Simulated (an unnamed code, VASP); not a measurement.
# Two plane-wave programs on Ag

Contents of INCAR:

```
ALGO = Normal
EDIFF = 1E-6
ENCUT = 520
GGA = PE
ISIF = 2
ISMEAR = 0
LASPH = T
LCHARG = F
LREAL = F
LWAVE = F
NBANDS = 12
NELM = 100
PREC = Accurate
SIGMA = 0.15
```

The input KPOINTS:

```
k-points
0
Gamma
  20 20 20
```

File POSCAR:

```
Ag
1.0
    0.0000000000      2.0431000000      2.1043930000
    2.0431000000      0.0000000000      2.1043930000
    2.0431000000      2.0431000000      0.0000000000
Ag
1
Direct
    0.0000000000      0.0000000000      0.0000000000
```

Input for the unnamed code:

```yaml
crystal:
  lattice:
    - [0.0, 2.0431, 2.104393]
    - [2.0431, 0.0, 2.104393]
    - [2.0431, 2.0431, 0.0]
  atoms:
    - { symbol: Ag, position: [0.0, 0.0, 0.0] }
basis:
  ecutwfc: 420
kpoints:
  mp_grid: { grid: [20, 20, 20] }
hamiltonian:
  xc: pbe
scf:
  occupations: { method: gaussian, width: 0.15 }
output:
  forces: true
  stress: true
  eigenvalues: true
```

Change from the starting cell: strain +0.000 along x and y, +0.030 along z, atoms carried along.

Alike in both runs: task single point; functional PBE; k mesh 20 × 20 × 20; occupations gaussian, width 0.15 eV; no spin polarisation.

|  | VASP | unnamed code |
| --- | --- | --- |
| version | VASP 6.6.1 | unnamed code |
| potentials or method | VASP PAW PBE potentials, release 64 (Ag) | scalar-relativistic, plane waves, PAW |
| plane-wave cutoff (eV) | 520 | 420 |
| valence electrons in the cell | 11 | 19 |

```csv
,VASP,unnamed code,unnamed code less VASP
gap on the k mesh at the Fermi level (eV),none,none,-
pressure (GPa),1.3,1.5,+0.14
"traceless stress, the component that is largest in VASP (GPa)",-0.81,-0.81,-0.006
```

A gap of «none» marks a metal or a gap that the smearing closes. The functional is the same, so the differences come from potentials, cutoffs and numerics. VASP's potentials hold 11 valence electrons a cell and the unnamed code's 19, so a difference there can come from the potentials and not from the codes.

Time and hardware:

- unnamed code: 7.2 s of wall time on 1 thread of an Intel Xeon Platinum 8259CL (Skylake/Cascade Lake), started by `dft run input.yaml --threads 1 --pin off --max-ram 2560MiB --backend cpu --events-out ev --progress --plain --runs-dir out`.

Each time is that of a single run on a shared host, so it is rough. A run may also have computed things that aren't shown. The unnamed code was a development build. These times show the scale of the cost.
